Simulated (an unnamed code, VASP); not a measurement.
# W: VASP beside the unnamed code

```xyz
1
Lattice="0.0000 2.3785 1.4965 2.3785 0.0000 1.4965 2.3785 2.3785 0.0000" Properties=species:S:1:pos:R:3 pbc="T T T"
W     0.0000    0.0000    0.0000
```

Alike in both runs: task single point; functional LDA; k mesh 22 × 22 × 22; occupations gaussian, width 0.15 eV; no spin polarisation.

|  | VASP | unnamed code |
| --- | --- | --- |
| version | VASP 6.6.1 | unnamed code |
| potentials or method | VASP PAW LDA potentials, release 64 (W_sv) | scalar-relativistic, plane waves, PAW |
| plane-wave cutoff (eV) | 520 | 420 |
| valence electrons in the cell | 14 | 14 |

```tsv
	VASP	unnamed code	unnamed code less VASP
gap on the k mesh at the Fermi level (eV)	none	none	-
pressure (GPa)	-22.7	-23.9	-1.22
traceless stress, the component that is largest in VASP (GPa)	20.28	20.18	-0.095
```

The unnamed code warns that its potentials were made for another functional, while VASP's fit it. LDA's correlation is that of Perdew and Zunger in VASP and of Perdew and Wang (1992) in the unnamed code. A gap of «none» marks a metal or a gap that the smearing closes.

Spin-orbit coupling is off throughout.

Time and hardware:

- unnamed code: 3.1 s of wall time on 1 thread of an AMD EPYC 9R45 (Zen 5), started by `dft run input.yaml --threads 1 --pin off --max-ram 2048MiB --backend cpu --events-out ev --progress --plain --runs-dir out`.

Each run was timed once on a host shared with other jobs, which can slow it. A time includes anything else that the run computed. The unnamed code was a development build.
